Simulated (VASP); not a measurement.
Be2Sn:

```
CELL_PARAMETERS angstrom
0.00000 2.90157 2.90157
2.90157 0.00000 2.90157
2.90157 2.90157 0.00000
ATOMIC_POSITIONS crystal
Sn 0.00000 0.00000 0.00000
Be 0.25000 0.25000 0.25000
Be 0.75000 0.75000 0.75000
```

Base run:

- Program: VASP 6.6.1
- Functional: PBE
- Potentials or basis: VASP PAW PBE potentials, release 64 (Sn_d, Be)
- Cutoff: 600 eV
- k mesh: 6 × 6 × 6
- Occupations: fermi-dirac, width 0.02 eV
- Spin: no spin polarisation

Its results: band gap on the k mesh zero (bands 9 and 10 overlap by 1.26 eV); pressure 0.3 GPa.

Task: The run is repeated on the same cell with these changes: functional from PBE to HSE06; cutoff from 600 eV to 520 eV; k mesh from 6 × 6 × 6 to 4 × 4 × 4. What comes out?

Result: Band gap on the k mesh zero (bands 9 and 10 overlap by 1.38 eV); pressure -1.1 GPa.

Several settings changed at once.

Caveats: some runs use coarse meshes; the structure was generated, so it needn't be the stable form of Be2Sn; spin-orbit coupling is left out, which moves the levels of the heavy elements; the PAW data sets were made with another functional, which shifts forces and pressure a little (at least some runs).

Wall-clock times with 3 atoms in the input: PBE single point, 15 s; HSE06 single point, 4.4 min. They ran on one MPI rank of Intel Xeon 8481C. Launch command: `mpirun -np 1 vasp_std > vasp.out`. This isn't a like-for-like benchmark. The hosts were shared with other jobs, which can slow a run.
